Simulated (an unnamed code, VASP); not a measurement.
One calculation of Y3V, two programs

Contents of INCAR:

```
SYSTEM = Y3V
PREC = Accurate
ENCUT = 520
EDIFF = 1E-6
ISMEAR = 0
SIGMA = 0.1
LREAL = .False.
LASPH = .True.
NELM = 150
ALGO = Normal
ISIF = 2
LWAVE = .False.
LCHARG = .True.
ISPIN = 2
MAGMOM = 0 0 0 2
LORBIT = 11
LMAXMIX = 4
GGA = PE
LELF = .True.
LVHAR = .True.
NBANDS = 35
```

Contents of KPOINTS:

```
Automatic mesh
0
Gamma
  4 4 4
  0 0 0
```

The input POSCAR:

```
Y3V
1.0
    0.0000000000      3.8355198854      3.8355198854
    3.8355198854      0.0000000000      3.8355198854
    3.8355198854      3.8355198854      0.0000000000
Y V
3 1
Direct
    0.2500000000      0.2500000000      0.2500000000
    0.7500000000      0.7500000000      0.7500000000
    0.5000000000      0.5000000000      0.5000000000
    0.0000000000      0.0000000000      0.0000000000
```

Input for the unnamed code:

```yaml
crystal:
  lattice:
    - [0.0, 3.8355198854, 3.8355198854]
    - [3.8355198854, 0.0, 3.8355198854]
    - [3.8355198854, 3.8355198854, 0.0]
  atoms:
    - { symbol: "Y", position: [0.25, 0.25, 0.25] }
    - { symbol: "Y", position: [0.75, 0.75, 0.75] }
    - { symbol: "Y", position: [0.5, 0.5, 0.5] }
    - { symbol: V, position: [0.0, 0.0, 0.0], spin: 2.0 }
basis:
  ecutwfc: 420
kpoints:
  mp_grid: { grid: [4, 4, 4] }
hamiltonian:
  xc: pbe
scf:
  occupations: { method: gaussian, width: 0.1 }
  lower_state_search: "off"
output:
  forces: true
  stress: true
  eigenvalues: true
  populations: true
magnetization:
  spin_polarized: true
```

Alike in both runs: task single point; functional PBE; k mesh 4 × 4 × 4; occupations gaussian, width 0.1 eV; collinear spin.

|  | VASP | unnamed code |
| --- | --- | --- |
| version | VASP 6.6.1 | unnamed code |
| potentials or method | VASP PAW PBE potentials, release 64 (Y_sv, V_sv) | scalar-relativistic, plane waves, PAW |
| plane-wave cutoff (eV) | 520 | 420 |
| valence electrons in the cell | 46 | 46 |

```csv
,VASP,unnamed code,unnamed code less VASP
gap on the k mesh at the Fermi level (eV),none,none,-
pressure (GPa),-0.8,-0.7,+0.10
net moment per atom (μB),0.96,0.96,-0.001
size of the moment on the site where the two differ most (μB),2.61,2.95,+0.335
```

Site moments also hang on the region over which each program counts them. A gap of «none» marks a metal or a gap that the smearing closes.

Time and hardware:

- unnamed code: 13 s of wall time on 1 thread of an Intel Xeon at 2.5 GHz (Skylake/Cascade Lake), started by `dft run input.yaml --threads 1 --pin off --max-ram 2560MiB --backend cpu --events-out ev --progress --plain --runs-dir out`.

Each run was timed once on a host shared with other jobs, which can slow it. A time includes anything else that the run computed. The unnamed code was a development build.
